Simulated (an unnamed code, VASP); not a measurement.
# NbCuP2: VASP beside the unnamed code

```
CELL_PARAMETERS angstrom
-3.57310 0.00002 0.00003
0.00019 -0.00042 -5.52551
0.00000 -6.18495 -0.00020
ATOMIC_POSITIONS crystal
Nb 0.99991 0.50001 0.99999
Nb 0.49994 0.50000 0.50002
Cu 0.00017 0.00001 0.99993
Cu 0.50028 0.99999 0.49990
P 0.49991 0.23048 0.83340
P 0.99993 0.23052 0.33338
P 0.49991 0.76951 0.83334
P 0.99995 0.76949 0.33338
```

Change from the starting cell: cell x2, atoms moved at random (sigma 0.05 Å) and cell strained at random (1.5 %), then relaxed without symmetry.

Alike in both runs: functional PBE; k mesh 6 × 4 × 4; occupations gaussian, width 0.2 eV; no spin polarisation.

The unnamed code relaxed the structure, and its values are those at the end. VASP's run is a single point on that final structure, the one shown.

|  | VASP | unnamed code |
| --- | --- | --- |
| version | VASP 6.6.1 | unnamed code |
| potentials or method | VASP PAW PBE potentials, release 64 (Nb_sv, Cu, P), cutoff 520 eV | scalar-relativistic, plane waves, PAW |
| valence electrons in the cell | 68 | 84 |

The unnamed code gave:

* gap on the k mesh at the Fermi level (eV): none
* pressure (GPa): 0.0
* rms of the force components (eV/Å): 0.003

Problem. Estimate VASP's values.

Solution. gap on the k mesh at the Fermi level (eV): none; pressure (GPa): -0.2; rms of the force components (eV/Å): 0.009.

A gap of «none» marks a metal or a gap that the smearing closes. VASP's potentials hold 68 valence electrons a cell and the unnamed code's 84, so a difference there can come from the potentials and not from the codes.

How long it took:

- unnamed code: 179 s of wall time on 1 thread of an Intel Xeon Platinum 8259CL (Skylake/Cascade Lake), started by `dft run input.yaml --threads 1 --pin off --max-ram 3072MiB --backend cpu --events-out ev --progress --plain --runs-dir out`.

Each time is that of a single run on a shared host, so it is rough. The unnamed code's time covers its whole relaxation, of 5 steps. The unnamed code was a development build. These times show the scale of the cost.
